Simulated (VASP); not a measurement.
# Yb3SnC (Pm-3m) in VASP: single point with PBE

Aim: the single point of Yb3SnC with PBE.

All numbers are computed with VASP 6.6.1; they aren't measurements. Logs are shortened: lines on timing, memory, paths and dates and some standing lists are left out, and cuts for length are marked.

### 1 The cell of the first run

Symmetry: Pm-3m, No. 221, cubic system. The conventional cell has a = 6.031 Å, b = 6.031 Å, c = 6.031 Å, α = 90.00°, β = 90.00°, γ = 90.00°. Yb (site symmetry 4/mmm) has 2 Sn at 3.02 Å within 4.0 Å. Within 4.0 Å of Sn (site symmetry m-3m) lie 6 Yb at 3.02 Å. Within 5.6 Å of C (site symmetry m-3m) lie 12 Yb at 4.26 Å and 8 Sn at 5.22 Å.

### 2 Single point, PBE, collinear spin, ferromagnetic start

INCAR reads:

```
SYSTEM = Yb3SnC
ALGO     = Normal         ! electronic algorithm
EDIFF    = 1E-7           ! SCF threshold, eV
ENCUT    = 520            ! plane-wave cutoff, eV
GGA      = PE             ! functional
ISIF     = 2              ! what is computed and relaxed
ISMEAR   = -1             ! smearing method
ISPIN    = 2              ! spin polarisation
LASPH    = .True.         ! aspherical terms in the spheres
LCHARG   = .False.        ! write CHGCAR
LMAXMIX  = 6              ! l up to which the mixer works
LORBIT   = 11             ! projections on sites
LREAL    = .False.        ! projectors in reciprocal space
LWAVE    = .False.        ! write WAVECAR
MAGMOM   = 1 1 1 0 0      ! initial moments
NBANDS   = 57             ! bands
NELM     = 150            ! most SCF steps
PREC     = Accurate       ! precision mode
SIGMA    = 0.05           ! smearing width, eV
```

KPOINTS reads:

```
k-points
0
Gamma
  5 5 5
  0 0 0
```

POSCAR reads:

```
Yb3SnC
1.0
    6.0308538439      0.0000000000      0.0000000000
    0.0000000000      6.0308538439      0.0000000000
    0.0000000000      0.0000000000      6.0308538439
Yb Sn C
3 1 1
Direct
    0.5000000000      0.5000000000      0.0000000000
    0.5000000000      0.0000000000      0.5000000000
    0.0000000000      0.5000000000      0.5000000000
    0.5000000000      0.5000000000      0.5000000000
    0.0000000000      0.0000000000      0.0000000000
```

Potentials or basis: VASP PAW PBE potentials, release 64 (Yb, Sn_d, C).

On the command line:

```sh
$ cat potpaw_PBE.64/Yb/POTCAR potpaw_PBE.64/Sn_d/POTCAR potpaw_PBE.64/C/POTCAR > POTCAR
$ mpirun -np 1 vasp_std > vasp.out
```

OUTCAR:

```text
SYSTEM = Yb3SnC
   EDIFF = 1E-7
   ENCUT = 520
   GGA = PE
   ISIF = 2
   ISMEAR = -1
   ISPIN = 2
   LASPH = .True.
   LORBIT = 11
   LREAL = .False.
   NELM = 150
   PREC = Accurate

 ion  position               nearest neighbor table
   1  0.500  0.500  0.000-   4 3.02   4 3.02
   2  0.500  0.000  0.500-   4 3.02   4 3.02
   3  0.000  0.500  0.500-   4 3.02   4 3.02
   4  0.500  0.500  0.500-   1 3.02   2 3.02   3 3.02   1 3.02   2 3.02   3 3.02
   5  0.000  0.000  0.000-

  LATTYP: Found a simple cubic cell.
 ALAT       =     6.0308538439

  Lattice vectors:

 A1 = (   6.0308538439,   0.0000000000,   0.0000000000)
 A2 = (   0.0000000000,   6.0308538439,   0.0000000000)
 A3 = (   0.0000000000,   0.0000000000,   6.0308538439)

Analysis of symmetry for initial positions (statically):
=====================================================================
 Subroutine PRICEL returns:
 Original cell was already a primitive cell.

 Routine SETGRP: Setting up the symmetry group for a
 simple cubic supercell.

 Subroutine GETGRP returns: Found 48 space group operations
 (whereof 48 operations were pure point group operations)
 out of a pool of 48 trial point group operations.

The static configuration has the point symmetry O_h .

Analysis of symmetry for dynamics (positions and initial velocities):
=====================================================================
 Subroutine PRICEL returns:
 Original cell was already a primitive cell.

 Routine SETGRP: Setting up the symmetry group for a
 simple cubic supercell.

 Subroutine GETGRP returns: Found 48 space group operations
 (whereof 48 operations were pure point group operations)
 out of a pool of 48 trial point group operations.

The dynamic configuration has the point symmetry O_h .

Analysis of structural, dynamic, and magnetic symmetry:
=====================================================================
 Subroutine PRICEL returns:
 Original cell was already a primitive cell.

 Routine SETGRP: Setting up the symmetry group for a
 simple cubic supercell.

 Subroutine GETGRP returns: Found 48 space group operations
 (whereof 48 operations were pure point group operations)
 out of a pool of 48 trial point group operations.

The overall configuration has the point symmetry O_h .

 Subroutine INISYM returns: Found 48 space group operations
 (whereof 48 operations are pure point group operations),
 and found     1 'primitive' translations

----------------------------------------------------------------------------------------

                                     Primitive cell

  volume of cell :     219.3494

  direct lattice vectors                    reciprocal lattice vectors
     6.030853844  0.000000000  0.000000000     0.165814000  0.000000000  0.000000000
     0.000000000  6.030853844  0.000000000     0.000000000  0.165814000  0.000000000
     0.000000000  0.000000000  6.030853844     0.000000000  0.000000000  0.165814000

  length of vectors
     6.030853844  6.030853844  6.030853844     0.165814000  0.165814000  0.165814000

  position of ions in fractional coordinates (direct lattice)
     0.500000000  0.500000000  0.000000000
     0.500000000  0.000000000  0.500000000
     0.000000000  0.500000000  0.500000000
     0.500000000  0.500000000  0.500000000
     0.000000000  0.000000000  0.000000000

  ion indices of the primitive-cell ions
   primitive index   ion index
                 1           1
                 2           2
                 3           3
                 4           4
                 5           5

----------------------------------------------------------------------------------------

 KPOINTS: k-points

Automatic generation of k-mesh.
 Grid dimensions read from file:
 generate k-points for:    5    5    5

 Generating k-lattice:

  Cartesian coordinates                     Fractional coordinates (reciprocal lattice)
     0.033162800  0.000000000  0.000000000     0.200000000  0.000000000  0.000000000
     0.000000000  0.033162800  0.000000000     0.000000000  0.200000000  0.000000000
     0.000000000  0.000000000  0.033162800     0.000000000  0.000000000  0.200000000

  Length of vectors
     0.033162800  0.033162800  0.033162800

  Shift w.r.t. Gamma in fractional coordinates (k-lattice)
     0.000000000  0.000000000  0.000000000

 Subroutine IBZKPT returns following result:
 ===========================================

 Found     10 irreducible k-points:

 Following reciprocal coordinates:
            Coordinates               Weight
  0.000000  0.000000  0.000000      1.000000
  0.200000  0.000000  0.000000      6.000000
  0.400000  0.000000  0.000000      6.000000
  0.200000  0.200000  0.000000     12.000000
  0.400000  0.200000  0.000000     24.000000
  0.400000  0.400000  0.000000     12.000000
  0.200000  0.200000  0.200000      8.000000
  0.400000  0.200000  0.200000     24.000000
  0.400000  0.400000  0.200000     24.000000
  0.400000  0.400000  0.400000      8.000000
   k-points           NKPTS =     10   k-points in BZ     NKDIM =     10   number of bands    NBANDS=     57
   number of dos      NEDOS =    301   number of ions     NIONS =      5
   total plane-waves  NPLWV = 110592
   dimension x,y,z NGX =    48 NGY =   48 NGZ =   48
   dimension x,y,z NGXF=    96 NGYF=   96 NGZF=   96
   ions per type =               3   1   1
   NGX,Y,Z   is equivalent  to a cutoff of  13.23, 13.23, 13.23 a.u.
   NGXF,Y,Z  is equivalent  to a cutoff of  26.46, 26.46, 26.46 a.u.
 SYSTEM =  Yb3SnC
   PREC   = accura    normal or accurate (medium, high low for compatibility)
   ISTART =      0    job   : 0-new  1-cont  2-samecut
   ICHARG =      2    charge: 1-file 2-atom 10-const
   ISPIN  =      2    spin polarized calculation?
   LNONCOLLINEAR =      F non collinear calculations
   LSORBIT =      F    spin-orbit coupling
   LASPH  =      T    aspherical Exc in radial PAW
   ENCUT  =  520.0 eV  38.22 Ry    6.18 a.u.  11.21 11.21 11.21*2*pi/ulx,y,z
   NELM   =    150;   NELMIN=  2; NELMDL= -5     # of ELM steps
   EDIFF  = 0.1E-06   stopping-criterion for ELM
   LREAL  =      F    real-space projection
   EDIFFG = 0.1E-05   stopping-criterion for IOM
   NSW    =      0    number of steps for IOM
   IBRION =     -1    ionic relax: 0-MD 1-quasi-New 2-CG
   NFREE  =      0    steps in history (QN), initial steepest desc. (CG)
   ISIF   =      2    stress and relaxation
   ISYM   =      2    0-nonsym 1-usesym 2-fastsym
   POTIM  = 0.5000    time-step for ionic-motion
   TEBEG  =    0.0;   TEEND  =   0.0 temperature during run
   PSTRESS=    0.0 pullay stress
   NELECT =      90.0000    total number of electrons
   NUPDOWN=      -1.0000    fix difference up-down
   EMIN   =  10.00;   EMAX   =-10.00  energy-range for DOS
   EFERMI =   0.00;   METHOD = LEGACY
   ISMEAR =    -1;   SIGMA  =   0.05  broadening in eV -4-tet -1-fermi 0-gaus
   EFERMI_NEDOS =   21; number of points for ismear=-14 and -15
   IALGO  =     38    algorithm
   IMIX   =      4    mixing-type and parameters
     AMIX     =   0.40;   BMIX     =  1.00
     AMIX_MAG =   1.60;   BMIX_MAG =  1.00
  volume/ion in A,a.u.               =      43.87       296.05
  Fermi-wavevector in a.u.,A,eV,Ry     =   1.216495  2.298842 20.134707  1.479859
  Thomas-Fermi vector in A             =   2.351847
   LORBIT       =     11    0 simple, 1 ext, 2 COOP (PROOUT), +10 PAW based schemes
   GGA     = PE    functional components
   LHFCALC =     F    Hartree Fock is set to
   AEXX    =    0.0000 exact exchange contribution
   IVDW    =     0    specifies the selected vdW correction
   LEPSILON=     F    determine dielectric tensor
   LRPA    =     F    only Hartree local field effects (RPA)
 spin polarized calculation
  energy-cutoff  :      520.00
  volume of cell :      219.35
 maximum number of plane-waves:      5930
 NGX is ok and might be reduce to    48
   NGX = 23   NGY = 23   NGZ = 23

 number of electron      90.0000064 magnetization     -11.7003773

 number of electron      90.0000063 magnetization      -0.6419330

 number of electron      90.0000063 magnetization       2.0357084

 Free energy of the ion-electron system (eV)
  ---------------------------------------------------
  ext. energy  EPLUGINS =         0.00000000
  ---------------------------------------------------
  free energy    TOTEN  =       -17.45744776 eV

  energy without entropy =      -17.39245204  energy(sigma->0) =      -17.42494990

 E-fermi :   0.9758     XC(G=0):  -7.7000

 val. band max:        0.9728512483   @ k =   0.2000   0.2000   0.0000
 cond. band min:       0.9856101400   @ k =   0.2000   0.0000   0.0000
 fundamental gap:      0.0127588916
 Fermi energy:         0.9757989165

 spin component 1

 k-point     1 :       0.0000    0.0000    0.0000
  band No.  band energies     occupation
      1     -51.0555      1.00000
      2     -51.0535      1.00000
      3     -51.0535      1.00000
      4     -23.5191      1.00000
      5     -23.5191      1.00000
      6     -23.5191      1.00000
[... 49 lines left out ...]
     56       4.4446      0.00000
     57       4.4446      0.00000

 k-point     2 :       0.2000    0.0000    0.0000
  band No.  band energies     occupation
      1     -51.0554      1.00000
      2     -51.0537      1.00000
      3     -51.0535      1.00000
      4     -23.5174      1.00000
      5     -23.5174      1.00000
      6     -23.5173      1.00000
[... 49 lines left out ...]
     56       4.4107      0.00000
     57       4.4107      0.00000
[... 418 lines left out ...]
     56       3.7486      0.00000
     57       4.5119      0.00000

 k-point    10 :       0.4000    0.4000    0.4000
  band No.  band energies     occupation
      1     -51.0543      1.00000
      2     -51.0541      1.00000
      3     -51.0541      1.00000
      4     -23.5297      1.00000
      5     -23.5291      1.00000
      6     -23.5291      1.00000
[... 49 lines left out ...]
     56       3.4469      0.00000
     57       4.7628      0.00000
 Fermi energy:         0.9757989165

 spin component 2

 k-point     1 :       0.0000    0.0000    0.0000
  band No.  band energies     occupation
      1     -51.0436      1.00000
      2     -51.0416      1.00000
      3     -51.0416      1.00000
      4     -23.5198      1.00000
      5     -23.5198      1.00000
      6     -23.5198      1.00000
[... 49 lines left out ...]
     56       4.4562      0.00000
     57       4.4562      0.00000

 k-point     2 :       0.2000    0.0000    0.0000
  band No.  band energies     occupation
      1     -51.0435      1.00000
      2     -51.0418      1.00000
      3     -51.0416      1.00000
      4     -23.5182      1.00000
      5     -23.5182      1.00000
      6     -23.5182      1.00000
[... 49 lines left out ...]
     56       4.4488      0.00000
     57       4.4488      0.00000
[... 418 lines left out ...]
     56       4.0576      0.00000
     57       4.5564      0.00000

 k-point    10 :       0.4000    0.4000    0.4000
  band No.  band energies     occupation
      1     -51.0424      1.00000
      2     -51.0422      1.00000
      3     -51.0422      1.00000
      4     -23.5311      1.00000
      5     -23.5306      1.00000
      6     -23.5306      1.00000
[... 49 lines left out ...]
     56       3.9426      0.00000
     57       4.7578      0.00000

------------------------ aborting loop because EDIFF is reached ----------------------------------------

  FORCE on cell =-STRESS in cart. coord.  units (eV):
  Direction    XX          YY          ZZ          XY          YZ          ZX
  --------------------------------------------------------------------------------------
  -------------------------------------------------------------------------------------
  Total       -1.9130548     -1.9130548     -1.9130548     -0.0000000      0.0000000     -0.0000000
  in kB      -13.9733834    -13.9733834    -13.9733834     -0.0000000      0.0000000     -0.0000000
  external PRESSURE =     -13.9733834 kB  Pullay stress =       0.0000000 kB

 VOLUME and BASIS-vectors are now :
 -----------------------------------------------------------------------------
  energy-cutoff  :      520.00
  volume of cell :      219.35
      direct lattice vectors                 reciprocal lattice vectors
     6.030853844  0.000000000  0.000000000     0.165814000  0.000000000  0.000000000
     0.000000000  6.030853844  0.000000000     0.000000000  0.165814000  0.000000000
     0.000000000  0.000000000  6.030853844     0.000000000  0.000000000  0.165814000

 POSITION                                       TOTAL-FORCE (eV/Angst)
 -----------------------------------------------------------------------------------
      3.01543      3.01543      0.00000         0.000000      0.000000      0.000000
      3.01543      0.00000      3.01543         0.000000      0.000000      0.000000
      0.00000      3.01543      3.01543         0.000000      0.000000      0.000000
      3.01543      3.01543      3.01543         0.000000      0.000000      0.000000
      0.00000      0.00000      0.00000         0.000000      0.000000      0.000000
 -----------------------------------------------------------------------------------
    total drift:                                0.000000      0.000000     -0.000000

  FREE ENERGIE OF THE ION-ELECTRON SYSTEM (eV)
  ---------------------------------------------------
  free  energy   TOTEN  =       -17.4574477576 eV

  energy  without entropy=      -17.3924520405  energy(sigma->0) =      -17.42494990

 total charge

# of ion       s       p       d       f       tot
--------------------------------------------------
    1        2.160   5.999   0.193  13.714  22.065
    2        2.160   5.999   0.193  13.714  22.065
    3        2.160   5.999   0.193  13.714  22.065
    4        1.181   1.450   9.923   0.000  12.553
    5        0.996   1.024   0.000   0.000   2.021
--------------------------------------------------
tot          8.656  20.470  10.500  41.143  80.770

 magnetization (x)

# of ion       s       p       d       f       tot
--------------------------------------------------
    1       -0.010  -0.001  -0.001   0.038   0.026
    2       -0.010  -0.001  -0.001   0.038   0.026
    3       -0.010  -0.001  -0.001   0.038   0.026
    4       -0.010   0.027   0.000   0.000   0.018
    5        0.035   0.851   0.000   0.000   0.886
--------------------------------------------------
tot         -0.006   0.874  -0.002   0.115   0.980
```

It took 77 min on 1 thread of AMD EPYC 7R43 (Zen 3), shared host; peak memory 0.45 GiB.

What came out:

```
Free energy                                           : -17.4574 eV
Pressure                                              : -1.4 GPa
Band gap on the k mesh                                : zero (filled and empty bands overlap)
Net moment                                            : 2.04 μB per cell
Site moments                                          : Yb +0.03; Sn +0.02; C +0.89 μB
Valence electrons inside the program's atomic spheres : Yb 22.07; Sn 12.55; C 2.02
```

Caveat: spin-orbit coupling is left out, which moves the levels of the heavy elements; without U or exact exchange the f levels are misplaced, which can close gaps and shift moments and volumes. The state reached can hang on the start; a lower one may exist.
